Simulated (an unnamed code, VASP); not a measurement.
## Hf3N4 in VASP and in the unnamed code

```
Hf N
1.0
     1.69227    0.97703    8.31551
    -1.69227    0.97703    8.31551
     0.00000   -1.95407    8.31551
Hf N
3 4
Cartesian
  0.0000 0.0000 5.5451
  0.0000 0.0000 19.4014
  0.0000 0.0000 0.0000
  0.0000 0.0000 15.5086
  0.0000 0.0000 21.6440
  0.0000 0.0000 3.3025
  0.0000 0.0000 9.4380
```

Alike in both runs: functional PBEsol; k mesh 12 × 12 × 12; occupations gaussian, width 0.02 eV; no spin polarisation.

The unnamed code relaxed the structure, and its values are those at the end. VASP's run is a single point on that final structure, the one shown.

```csv
,VASP,unnamed code
version,VASP 6.6.1,unnamed code
potentials or method,"VASP PAW PBE potentials, release 64 (Hf_pv, N), cutoff 600 eV","scalar-relativistic, plane waves, PAW"
valence electrons in the cell,50,98
```

|  | VASP | unnamed code | unnamed code less VASP |
| --- | --- | --- | --- |
| gap on the k mesh at the Fermi level (eV) | 0.97 | 0.98 | +0.018 |
| least direct gap on the mesh (eV) | 1.41 | 1.42 | +0.006 |
| pressure (GPa) | -2.0 | 0.0 | +1.98 |
| rms of the force components (eV/Å) | 0.027 | 0.000 | -0.0266 |

VASP's potentials were made for PBE, not for PBEsol. VASP's potentials hold 50 valence electrons a cell and the unnamed code's 98, so a difference there can come from the potentials and not from the codes.

Spin-orbit coupling is off throughout.

Time and hardware:

|  | VASP | unnamed code |
| --- | --- | --- |
| wall time | not given | 12 min |
| run on | 1 core | 2 threads |
| processor | Intel Xeon 8259CL | Intel Xeon at 2.5 GHz (Skylake/Cascade Lake) |
| launch command | `mpirun -np 1 vasp_std > vasp.out` | `dft run input.yaml --threads 2 --pin off --max-ram 5120MiB --backend cpu --events-out ev --progress --plain --runs-dir out` |

Each time is that of a single run on a host shared with other jobs, which can slow it. The unnamed code's time covers its whole relaxation, of 9 steps. The unnamed code was a development build. These times show the scale of the cost.
